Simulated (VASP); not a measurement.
**V3F: single point with r2SCAN**

Crystal: V3F.

```
F V
1.0
     2.63915    4.57115    0.00000
    -2.63915    4.57115    0.00000
     0.00000   -3.04743    4.87326
F V
2 6
Direct
  0.00000 0.00000 0.00000
  0.50000 0.50000 0.50000
  0.59000 0.91000 0.75000
  0.25000 0.59000 0.75000
  0.91000 0.25000 0.75000
  0.41000 0.09000 0.25000
  0.75000 0.41000 0.25000
  0.09000 0.75000 0.25000
```

```yaml
Program: VASP 6.6.1
Task: single point
Functional: r2SCAN
Potentials_or_basis: VASP PAW PBE potentials, release 64 (F, V_sv)
Cutoff: 520 eV
k_mesh: 4 × 4 × 4
Occupations: gaussian, width 0.0143 eV
Spin: no spin polarisation
Dipole_correction: no
Further_INCAR_settings: ALGO = Normal; EDIFF = 1e-07; NBANDS = 56
```

- Pressure: -21.5 GPa
- Largest force: 0.730 eV/Å
- Band gap on the k mesh: zero (bands 46 and 47 overlap by 0.10 eV)

Forces in eV/Å, atoms in the order of the input:
```
F    0.000  0.000  0.000
F    0.000  0.000  0.000
V   -0.730  0.000  0.000
V    0.365 -0.632  0.000
V    0.365  0.632  0.000
V    0.730  0.000  0.000
V   -0.365  0.632  0.000
V   -0.365 -0.632  0.000
```

Stress tensor (GPa, compression positive):
```
-22.37   0.00   0.00
  0.00 -22.37   0.00
  0.00   0.00 -19.80
```

Levels at points of the mesh, in eV from the Fermi level:
```tsv
k point	band 44	band 45	band 46	band 47	band 48	band 49
(0.00, 0.00, 0.00)	-0.58	-0.49	-0.49	-0.05	-0.05	0.35
(0.50, 0.00, 0.00)	-0.18	-0.07	-0.07	0.20	0.20	0.34
(0.50, 0.50, 0.00)	-0.32	-0.10	-0.03	-0.02	0.07	0.39
(0.00, 0.00, 0.50)	-0.48	-0.48	-0.48	0.33	0.33	0.33
```

It took 6 min on 1 thread of Intel(R) Xeon(R) 6975P-C (Granite Rapids) (shared host), peak memory 0.3 GiB.

Caveat: the k points lie up to 0.36 Å⁻¹ apart; the PAW data sets were made with another functional, which shifts forces and pressure a little; the run has no spin polarisation. With open d or f shells a metallic result of r2SCAN can be an artefact of self-interaction; +U or a hybrid may open a gap.
